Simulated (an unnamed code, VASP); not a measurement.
## Si4O7: VASP beside the unnamed code

```
Si O
1.0
     0.00000    4.15486   -2.66143
     0.00000   -4.15486   -2.66143
    -4.15486    0.00000    2.66143
Si O
4 7
Direct
  0.25000 0.75000 0.50000
  0.75000 0.25000 0.50000
  0.00000 0.00000 0.00000
  0.50000 0.50000 0.00000
  0.00000 0.30556 0.30556
  0.55556 0.75000 0.80556
  0.05556 0.25000 0.80556
  0.00000 0.69444 0.69444
  0.45745 0.24304 0.70050
  0.94444 0.75000 0.19444
  0.44444 0.25000 0.19444
```

Change from the starting cell: O vacancy; atom 9 moved -0.125 of the way to it and -0.250 Å across, host rigid.

Alike in both runs: task single point; functional LDA; k mesh 6 × 6 × 6; occupations gaussian, width 0.05 eV; no spin polarisation.

|  | VASP | unnamed code |
| --- | --- | --- |
| version | VASP 6.6.1 | unnamed code |
| potentials or method | VASP PAW LDA potentials, release 64 (Si, O), cutoff 520 eV | scalar-relativistic, plane waves, PAW |
| valence electrons in the cell | 58 | 58 |

|  | VASP | unnamed code | unnamed code less VASP |
| --- | --- | --- | --- |
| gap on the k mesh at the Fermi level (eV) | 2.11 | 2.12 | +0.007 |
| least direct gap on the mesh (eV) | 2.57 | 2.58 | +0.007 |
| pressure (GPa) | 3.9 | 2.9 | -0.93 |
| traceless stress, the component that is largest in VASP (GPa) | -6.33 | -6.70 | -0.374 |
| rms of the force components (eV/Å) | 1.992 | 1.959 | -0.0334 |

LDA's correlation is that of Perdew and Zunger in VASP and of Perdew and Wang (1992) in the unnamed code. Atom by atom the forces differ by 0.041 eV/Å (rms over components).

Run times:

|  | VASP | unnamed code |
| --- | --- | --- |
| wall time | not given | 10 s |
| run on | 1 core | 4 threads |
| processor | AMD EPYC 7R13 | Arm Neoverse V1 |
| launch command | `mpirun -np 1 vasp_std > vasp.out` | `dft run input.yaml --threads 4 --pin off --max-ram 8192MiB --backend cpu --events-out ev --progress --plain --runs-dir out` |

Each time is that of a single run on a shared host, so it is rough. A run may also have computed things that aren't shown. The unnamed code was a development build.
